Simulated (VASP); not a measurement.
# Ti5WN6 (P-3m1) in VASP: a series of runs, part 2 of 2

VASP 6.6.1. The steps go on from the part before.

## (3) Single point, PBE

INCAR

```
PREC = Accurate
ENCUT = 520
EDIFF = 1E-6
ISMEAR = 0
SIGMA = 0.1
LREAL = False
LASPH = True
NELM = 60
ALGO = Normal
ISIF = 2
LWAVE = False
LCHARG = False
GGA = PE
NBANDS = 64
```

KPOINTS

```
regular mesh
0
Gamma
  12 12 4
```

POSCAR

```
Ti5WN6
1.0
    2.9971225943      0.0000000000      0.0000000000
   -1.4985612972      2.5955843049      0.0000000000
    0.0000000000      0.0000000000     14.9317810000
Ti W N
5 1 6
Direct
    0.6666666667      0.3333333333      0.6730170000
    0.3333333333      0.6666666667      0.3269830000
    0.6666666667      0.3333333333      0.1645830000
    0.0000000000      0.0000000000      0.0000000000
    0.3333333333      0.6666666667      0.8354170000
    0.0000000000      0.0000000000      0.5000000000
    0.3333333333      0.6666666667      0.5885240000
    0.6666666667      0.3333333333      0.4114760000
    0.0000000000      0.0000000000      0.2475420000
    0.3333333333      0.6666666667      0.0819880000
    0.6666666667      0.3333333333      0.9180120000
    0.0000000000      0.0000000000      0.7524580000
```

Potentials or basis: VASP PAW PBE potentials, release 64 (Ti_sv, W_sv, N).

Started as:

```console
$ cat potpaw_PBE.64/Ti_sv/POTCAR potpaw_PBE.64/W_sv/POTCAR potpaw_PBE.64/N/POTCAR > POTCAR
$ mpirun -np 1 vasp_std > vasp.out
```

OUTCAR:

```text
PREC = Accurate
   ENCUT = 520
   EDIFF = 1E-6
   ISMEAR = 0
   LREAL = False
   LASPH = True
   NELM = 60
   ISIF = 2
   GGA = PE

 ion  position               nearest neighbor table
   1  0.667  0.333  0.673-  12 2.10  12 2.10  12 2.10   7 2.14   7 2.14   7 2.14   6 3.11   6 3.11
                             6 3.11
   2  0.333  0.667  0.327-   9 2.10   9 2.10   9 2.10   8 2.14   8 2.14   8 2.14   6 3.11   6 3.11
                             6 3.11
   3  0.667  0.333  0.165-  10 2.12  10 2.12  10 2.12   9 2.13   9 2.13   9 2.13
   4  0.000  0.000  0.000-  10 2.12  11 2.12  11 2.12  10 2.12  11 2.12  10 2.12
   5  0.333  0.667  0.835-  11 2.12  11 2.12  11 2.12  12 2.13  12 2.13  12 2.13
   6  0.000  0.000  0.500-   7 2.18   8 2.18   8 2.18   7 2.18   8 2.18   7 2.18   1 3.11   2 3.11
                             2 3.11   1 3.11   1 3.11   2 3.11
   7  0.333  0.667  0.589-   1 2.14   1 2.14   1 2.14   6 2.18   6 2.18   6 2.18
   8  0.667  0.333  0.411-   2 2.14   2 2.14   2 2.14   6 2.18   6 2.18   6 2.18
   9  0.000  0.000  0.248-   2 2.10   2 2.10   2 2.10   3 2.13   3 2.13   3 2.13
  10  0.333  0.667  0.082-   4 2.12   4 2.12   4 2.12   3 2.12   3 2.12   3 2.12
  11  0.667  0.333  0.918-   4 2.12   4 2.12   4 2.12   5 2.12   5 2.12   5 2.12
[... 219 lines left out ...]
      4     -46.1351      2.00000
      5     -46.0388      2.00000
      6     -46.0273      2.00000
[... 1597 lines left out ...]
     63      13.0435      0.00000
     64      13.2404      0.00000

 [... further k-points ...]
[... 5 lines left out ...]
  --------------------------------------------------------------------------------------
  -------------------------------------------------------------------------------------
  Total        0.4838545      0.4838545      0.4148577     -0.0000000      0.0000000      0.0000000
  in kB        6.6738143      6.6738143      5.7221396     -0.0000000      0.0000000      0.0000000
  external PRESSURE =       6.3565894 kB  Pullay stress =       0.0000000 kB

 VOLUME and BASIS-vectors are now :
 -----------------------------------------------------------------------------
  energy-cutoff  :      520.00
  volume of cell :      116.16
      direct lattice vectors                 reciprocal lattice vectors
     2.997122594  0.000000000  0.000000000     0.333653352  0.192634853  0.000000000
    -1.498561297  2.595584305  0.000000000     0.000000000  0.385269705  0.000000000
     0.000000000  0.000000000 14.931781000     0.000000000  0.000000000  0.066971247

 POSITION                                       TOTAL-FORCE (eV/Angst)
 -----------------------------------------------------------------------------------
      1.49856      0.86519     10.04934         0.000000     -0.000000      0.002571
     -0.00000      1.73039      4.88244         0.000000      0.000000     -0.002571
      1.49856      0.86519      2.45752         0.000000      0.000000     -0.002074
      0.00000      0.00000      0.00000         0.000000      0.000000      0.000000
     -0.00000      1.73039     12.47426        -0.000000      0.000000      0.002074
      0.00000      0.00000      7.46589         0.000000      0.000000      0.000000
     -0.00000      1.73039      8.78771         0.000000      0.000000      0.024363
      1.49856      0.86519      6.14407        -0.000000      0.000000     -0.024363
      0.00000      0.00000      3.69624        -0.000000      0.000000     -0.003187
     -0.00000      1.73039      1.22423        -0.000000     -0.000000     -0.000561
      1.49856      0.86519     13.70755         0.000000      0.000000      0.000561
      0.00000      0.00000     11.23554         0.000000     -0.000000      0.003187
 -----------------------------------------------------------------------------------
    total drift:                                0.000000     -0.000000      0.000000

  FREE ENERGIE OF THE ION-ELECTRON SYSTEM (eV)
  ---------------------------------------------------
  free  energy   TOTEN  =      -119.2591863800 eV

  energy  without entropy=     -119.2281015473  energy(sigma->0) =     -119.24364396
```

OSZICAR:

```text
N       E                     dE             d eps       ncg     rms          rms(c)
DAV:   1     0.158751233691E+04    0.15875E+04   -0.50849E+04  8832   0.204E+03
DAV:   2     0.137966431521E+03   -0.14495E+04   -0.14039E+04  8832   0.643E+02
DAV:   3    -0.124194675115E+03   -0.26216E+03   -0.25465E+03 11880   0.232E+02
[... 13 lines left out ...]
DAV:  17    -0.119259201830E+03   -0.53143E-05   -0.10127E-03 12800   0.188E-01    0.361E-02
DAV:  18    -0.119259189733E+03    0.12097E-04   -0.25953E-04 13600   0.109E-01    0.191E-02
DAV:  19    -0.119259188564E+03    0.11695E-05   -0.18077E-05 12992   0.264E-02    0.118E-02
DAV:  20    -0.119259186671E+03    0.18932E-05   -0.89287E-06 10392   0.159E-02    0.502E-03
DAV:  21    -0.119259186380E+03    0.29054E-06   -0.17036E-06  6656   0.831E-03
   1 F= -.11925919E+03 E0= -.11924364E+03  d E =-.310848E-01
```

Wall time 6.9 min (1 thread of Intel Xeon 6975P-C (Granite Rapids), shared host); peak memory 0.52 GiB.

Results:

| Property | Result |
| --- | --- |
| Free energy | -119.2592 eV |
| Pressure | 0.6 GPa |
| Largest force | 0.024 eV/Å |
| Band gap on the k mesh | zero (band 52 reaches 12.41 eV, above the bottom of band 53 at 11.25 eV) |

Forces in eV/Å, atoms in the order of the input:
```
Ti   0.000  0.000  0.003
Ti   0.000  0.000 -0.003
Ti   0.000  0.000 -0.002
Ti   0.000  0.000  0.000
Ti   0.000  0.000  0.002
W    0.000  0.000  0.000
N    0.000  0.000  0.024
N    0.000  0.000 -0.024
N    0.000  0.000 -0.003
N    0.000  0.000 -0.001
N    0.000  0.000  0.001
N    0.000  0.000  0.003
```

Stress tensor (GPa, compression positive):
```
0.67 0.00 0.00
0.00 0.67 0.00
0.00 0.00 0.57
```

Caveat: spin-orbit coupling is left out, which moves the levels of the heavy elements.
